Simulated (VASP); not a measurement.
# MoN2 (R3m) in VASP: single point with PBEsol

Aim: the single point of MoN2 with PBEsol.

Everything below comes from runs of VASP 6.6.1. Logs are shortened: lines on timing, memory, paths and dates and some standing lists are left out, and cuts for length are marked.

## Step 1: The cell of the first run

It takes space group R3m (No. 160, trigonal). Conventional cell: a = 3.069 Å, b = 3.069 Å, c = 11.471 Å, α = 90.00°, β = 90.00°, γ = 120.00°. Mo (site symmetry 3m) has 7 N at 1.96 to 2.64 Å within 2.7 Å. Within 2.7 Å of N (site symmetry 3m) lie 4 N at 2.03 to 2.52 Å and 4 Mo at 2.13 to 2.64 Å. N (site symmetry 3m) has 3 Mo at 1.96 Å and 4 N at 2.03 to 2.52 Å within 2.6 Å.

## Step 2: Single point, PBEsol

The input, POSCAR:

```
MoN2
1.0
    1.5345300189      0.8859613183      3.8235418115
   -1.5345300189      0.8859613183      3.8235418115
    0.0000000000     -1.7719226402      3.8235418106
Mo N
1 2
Direct
    1.0076307034      0.0076307034      0.0076307034
    0.2376006973      0.2376006973      0.2376006973
    0.4147685993      0.4147685993      0.4147685993
```

The input, INCAR.step1:

```
PREC = Accurate ; ENCUT = 520
EDIFF = 1E-6 ; ISMEAR = 0
SIGMA = 0.1 ; LREAL = F
LASPH = T ; NELM = 120
ALGO = Normal ; ISIF = 2
LWAVE = F ; LCHARG = T
LMAXMIX = 4 ; GGA = PS
NBANDS = 19 ; GGA_COMPAT = F
NEDOS = 2001 ; LORBIT = 11
```

The input, KPOINTS.step1:

```
Automatic mesh
0
Gamma
  18 18 18
```

The input, INCAR.step2:

```
PREC = Accurate ; ENCUT = 520
EDIFF = 1E-6 ; ISMEAR = -5
SIGMA = 0.1 ; LREAL = F
LASPH = T ; NELM = 120
ALGO = Normal ; ISIF = 2
LWAVE = F ; LCHARG = F
LMAXMIX = 4 ; GGA = PS
LORBIT = 10 ; NEDOS = 1001
ICHARG = 11 ; GGA_COMPAT = F
```

The input, KPOINTS.step2:

```
Automatic mesh
0
Gamma
  27 27 27
```

Potentials or basis: VASP PAW PBE potentials, release 64 (Mo_sv, N).

Started as:

```sh
cat potpaw_PBE.64/Mo_sv/POTCAR potpaw_PBE.64/N/POTCAR > POTCAR
cp INCAR.step1 INCAR
cp KPOINTS.step1 KPOINTS
mpirun -np 1 vasp_std > vasp.out
cp INCAR.step2 INCAR
cp KPOINTS.step2 KPOINTS
mpirun -np 1 vasp_std > vasp.out
```

OUTCAR:

```text
PREC = Accurate
   ENCUT = 520
   EDIFF = 1E-6
   ISMEAR = -5
   LREAL = F
   LASPH = T
   NELM = 120
   ISIF = 2
   GGA = PS
   LORBIT = 10
   ICHARG = 11

 ion  position               nearest neighbor table
   1  0.008  0.008  0.008-   3 1.96   3 1.96   3 1.96   2 2.13   2 2.13   2 2.13
   2  0.238  0.238  0.238-   1 2.13   1 2.13   1 2.13
   3  0.415  0.415  0.415-   1 1.96   1 1.96   1 1.96

  LATTYP: Found a trigonal (rhomboedric) cell.
 ALAT       =     4.2141644273
 COS(alpha) =     0.7348095872

  Lattice vectors:

 A1 = (   1.5345300189,   0.8859613183,   3.8235418115)
 A2 = (  -1.5345300189,   0.8859613183,   3.8235418115)
 A3 = (   0.0000000000,  -1.7719226402,   3.8235418106)

Analysis of symmetry for initial positions (statically):
=====================================================================
 Subroutine PRICEL returns:
 Original cell was already a primitive cell.

 Routine SETGRP: Setting up the symmetry group for a
 trigonal (rhombohedral) supercell.

 Subroutine GETGRP returns: Found  6 space group operations
 (whereof  6 operations were pure point group operations)
 out of a pool of 12 trial point group operations.

The static configuration has the point symmetry C_3v.

Analysis of symmetry for dynamics (positions and initial velocities):
=====================================================================
 Subroutine PRICEL returns:
 Original cell was already a primitive cell.

 Routine SETGRP: Setting up the symmetry group for a
 trigonal (rhombohedral) supercell.

 Subroutine GETGRP returns: Found  6 space group operations
 (whereof  6 operations were pure point group operations)
 out of a pool of 12 trial point group operations.

The dynamic configuration has the point symmetry C_3v.

 Subroutine INISYM returns: Found  6 space group operations
 (whereof  6 operations are pure point group operations),
 and found     1 'primitive' translations

----------------------------------------------------------------------------------------

                                     Primitive cell

  volume of cell :      31.1894

  direct lattice vectors                    reciprocal lattice vectors
     1.534530019  0.885961318  3.823541812     0.325832661  0.188119575  0.087179205
    -1.534530019  0.885961318  3.823541812    -0.325832661  0.188119575  0.087179205
     0.000000000 -1.771922640  3.823541811     0.000000000 -0.376239150  0.087179204

  length of vectors
     4.214164427  4.214164427  4.214164427     0.386207342  0.386207342  0.386207342

  position of ions in fractional coordinates (direct lattice)
     0.007630703  0.007630703  0.007630703
     0.237600697  0.237600697  0.237600697
     0.414768599  0.414768599  0.414768599

  ion indices of the primitive-cell ions
   primitive index   ion index
                 1           1
                 2           2
                 3           3

----------------------------------------------------------------------------------------

 KPOINTS: Automatic mesh

Automatic generation of k-mesh.
 Grid dimensions read from file:
 generate k-points for:   27   27   27

 Generating k-lattice:

  Cartesian coordinates                     Fractional coordinates (reciprocal lattice)
     0.012067876  0.006967392  0.003228859     0.037037037  0.000000000  0.000000000
    -0.012067876  0.006967392  0.003228859     0.000000000  0.037037037  0.000000000
     0.000000000 -0.013934783  0.003228859     0.000000000  0.000000000  0.037037037

  Length of vectors
     0.014303976  0.014303976  0.014303976

  Shift w.r.t. Gamma in fractional coordinates (k-lattice)
     0.000000000  0.000000000  0.000000000

 TETIRR: Found   9855 inequivalent tetrahedra from   118098

 Subroutine IBZKPT returns following result:
 ===========================================

 Found   1834 irreducible k-points:

 Following reciprocal coordinates:
            Coordinates               Weight
  0.000000  0.000000  0.000000      1.000000
  0.037037  0.000000  0.000000      6.000000
  0.074074  0.000000  0.000000      6.000000
  0.111111  0.000000  0.000000      6.000000
  0.148148  0.000000  0.000000      6.000000
  0.185185  0.000000 -0.000000      6.000000
[... 16 lines left out ...]
  0.333333  0.037037 -0.000000     12.000000
  0.370370  0.037037 -0.000000     12.000000
 [... further k-points ...]
   k-points           NKPTS =   1834   k-points in BZ     NKDIM =   1834   number of bands    NBANDS=     16
   number of dos      NEDOS =   1001   number of ions     NIONS =      3
   total plane-waves  NPLWV =  32768
   dimension x,y,z NGX =    32 NGY =   32 NGZ =   32
   dimension x,y,z NGXF=    64 NGYF=   64 NGZF=   64
   ions per type =               1   2
   NGX,Y,Z   is equivalent  to a cutoff of  12.62, 12.62, 12.62 a.u.
   NGXF,Y,Z  is equivalent  to a cutoff of  25.25, 25.25, 25.25 a.u.
 SYSTEM =  unknown system
   PREC   = accura    normal or accurate (medium, high low for compatibility)
   ISTART =      0    job   : 0-new  1-cont  2-samecut
   ICHARG =     11    charge: 1-file 2-atom 10-const
   ISPIN  =      1    spin polarized calculation?
   LNONCOLLINEAR =      F non collinear calculations
   LSORBIT =      F    spin-orbit coupling
   LASPH  =      T    aspherical Exc in radial PAW
   ENCUT  =  520.0 eV  38.22 Ry    6.18 a.u.   7.84  7.84  7.84*2*pi/ulx,y,z
   NELM   =    120;   NELMIN=  2; NELMDL=  0     # of ELM steps
   EDIFF  = 0.1E-05   stopping-criterion for ELM
   LREAL  =      F    real-space projection
   EDIFFG = 0.1E-04   stopping-criterion for IOM
   NSW    =      0    number of steps for IOM
   IBRION =     -1    ionic relax: 0-MD 1-quasi-New 2-CG
   NFREE  =      0    steps in history (QN), initial steepest desc. (CG)
   ISIF   =      2    stress and relaxation
   ISYM   =      2    0-nonsym 1-usesym 2-fastsym
   POTIM  = 0.5000    time-step for ionic-motion
   TEBEG  =    0.0;   TEEND  =   0.0 temperature during run
   PSTRESS=    0.0 pullay stress
   NELECT =      24.0000    total number of electrons
   NUPDOWN=      -1.0000    fix difference up-down
   EMIN   =  10.00;   EMAX   =-10.00  energy-range for DOS
   EFERMI =   0.00;   METHOD = LEGACY
   ISMEAR =    -5;   SIGMA  =   0.10  broadening in eV -4-tet -1-fermi 0-gaus
   EFERMI_NEDOS =   21; number of points for ismear=-14 and -15
   IALGO  =     38    algorithm
   IMIX   =      4    mixing-type and parameters
     AMIX     =   0.40;   BMIX     =  1.00
     AMIX_MAG =   1.60;   BMIX_MAG =  1.00
  volume/ion in A,a.u.               =      10.40        70.16
  Fermi-wavevector in a.u.,A,eV,Ry     =   1.500178  2.834926 30.620380  2.250534
  Thomas-Fermi vector in A             =   2.611712
   LORBIT       =     10    0 simple, 1 ext, 2 COOP (PROOUT), +10 PAW based schemes
   GGA     = PS    functional components
   LHFCALC =     F    Hartree Fock is set to
   AEXX    =    0.0000 exact exchange contribution
   IVDW    =     0    specifies the selected vdW correction
   LEPSILON=     F    determine dielectric tensor
   LRPA    =     F    only Hartree local field effects (RPA)
 non-spin polarized calculation
 Fermi weights with tetrahedron method with Bloechl corrections
  energy-cutoff  :      520.00
  volume of cell :       31.19
 maximum number of plane-waves:       863

 number of electron      24.0000000 magnetization

 Free energy of the ion-electron system (eV)
  ---------------------------------------------------
  ext. energy  EPLUGINS =         0.00000000
  ---------------------------------------------------
  free energy    TOTEN  =       -28.02078388 eV

  energy without entropy =      -28.02078388  energy(sigma->0) =      -28.02078388

 E-fermi :   8.9273     XC(G=0): -12.6304

 val. band max:        8.9339546012   @ k =  -0.3704   0.0741   0.0741
 cond. band min:       8.9218733864   @ k =  -0.3704   0.2593   0.1111
 fundamental gap:     -0.0120812148
 Fermi energy:         8.9273013493

 k-point     1 :       0.0000    0.0000    0.0000
  band No.  band energies     occupation
      1     -53.1064      2.00000
      2     -27.1790      2.00000
      3     -27.0770      2.00000
      4     -27.0770      2.00000
      5      -8.6829      2.00000
      6      -3.2150      2.00000
[... 8 lines left out ...]
     15      11.5840      0.00000
     16      13.7530      0.00000

 k-point     2 :       0.0370    0.0000    0.0000
  band No.  band energies     occupation
      1     -53.1055      2.00000
      2     -27.1778      2.00000
      3     -27.0864      2.00000
      4     -27.0790      2.00000
      5      -8.6599      2.00000
      6      -3.2349      2.00000
[... 8 lines left out ...]
     15      11.6746      0.00000
     16      13.6771      0.00000

 k-point     3 :       0.0741    0.0000    0.0000
  band No.  band energies     occupation
      1     -53.1027      2.00000
      2     -27.1744      2.00000
      3     -27.1138      2.00000
      4     -27.0848      2.00000
      5      -8.5924      2.00000
      6      -3.2930      2.00000
[... 8 lines left out ...]
     15      11.8186      0.00000
     16      13.6102      0.00000

 k-point     4 :       0.1111    0.0000    0.0000
  band No.  band energies     occupation
      1     -53.0983      2.00000
      2     -27.1746      2.00000
      3     -27.1519      2.00000
      4     -27.0941      2.00000
      5      -8.4838      2.00000
      6      -3.3851      2.00000
[... 8 lines left out ...]
     15      11.9346      0.00000
     16      13.5951      0.00000
[... 324 lines left out ...]
 k-point    22 :       0.2963    0.0370   -0.0000
  band No.  band energies     occupation
      1     -53.0648      2.00000
      2     -27.4836      2.00000
      3     -27.1658      2.00000
      4     -27.1163      2.00000
      5      -7.6588      2.00000
      6      -4.0724      2.00000
[... 8 lines left out ...]
     15      12.2780      0.00000
     16      13.1882      0.00000

 k-point    23 :       0.3333    0.0370   -0.0000
  band No.  band energies     occupation
      1     -53.0570      2.00000
      2     -27.5561      2.00000
      3     -27.1822      2.00000
      4     -27.1046      2.00000
      5      -7.4729      2.00000
      6      -4.2098      2.00000
[... 8 lines left out ...]
     15      12.1580      0.00000
     16      13.1850      0.00000

 k-point    24 :       0.3704    0.0370   -0.0000
  band No.  band energies     occupation
      1     -53.0500      2.00000
      2     -27.6210      2.00000
      3     -27.1970      2.00000
      4     -27.0941      2.00000
      5      -7.3065      2.00000
      6      -4.3309      2.00000
[... 8 lines left out ...]
     15      11.9386      0.00000
     16      13.2910      0.00000

 [... further k-points ...]

------------------------ aborting loop because EDIFF is reached ----------------------------------------

  FORCE on cell =-STRESS in cart. coord.  units (eV):
  Direction    XX          YY          ZZ          XY          YZ          ZX
  --------------------------------------------------------------------------------------
  -------------------------------------------------------------------------------------
  Total        0.1124442      0.1124442      0.0590558      0.0000000      0.0000000      0.0000000
  in kB        5.7761762      5.7761762      3.0336535      0.0000000      0.0000000      0.0000000
  external PRESSURE =       4.8620019 kB  Pullay stress =       0.0000000 kB

 VOLUME and BASIS-vectors are now :
 -----------------------------------------------------------------------------
  energy-cutoff  :      520.00
  volume of cell :       31.19
      direct lattice vectors                 reciprocal lattice vectors
     1.534530019  0.885961318  3.823541812     0.325832661  0.188119575  0.087179205
    -1.534530019  0.885961318  3.823541812    -0.325832661  0.188119575  0.087179205
     0.000000000 -1.771922640  3.823541811     0.000000000 -0.376239150  0.087179204

 POSITION                                       TOTAL-FORCE (eV/Angst)
 -----------------------------------------------------------------------------------
      0.00000     -0.00000      0.08753         0.000000      0.000000     -0.001954
      0.00000     -0.00000      2.72543         0.000000      0.000000     -0.029834
      0.00000     -0.00000      4.75766         0.000000     -0.000000      0.031789
 -----------------------------------------------------------------------------------
    total drift:                                0.000000     -0.000000     -0.001619

  FREE ENERGIE OF THE ION-ELECTRON SYSTEM (eV)
  ---------------------------------------------------
  free  energy   TOTEN  =       -28.0207838800 eV

  energy  without entropy=      -28.0207838800  energy(sigma->0) =      -28.02078388

 total charge

# of ion       s       p       d       tot
------------------------------------------
    1        2.345   6.282   3.995  12.621
    2        1.308   2.248   0.000   3.556
    3        1.306   2.383   0.000   3.689
--------------------------------------------------
tot          4.959  10.912   3.995  19.866
```

Wall time 15 min (1 thread of Oxide Virtual Turin-like, shared host); peak memory 0.9 GiB.

What came out:

| Property | Result |
| --- | --- |
| Valence electrons inside the program's atomic spheres | Mo 12.62; N 3.56, 3.69 |

Caveat: the PAW data sets were made with another functional, which shifts forces and pressure a little.
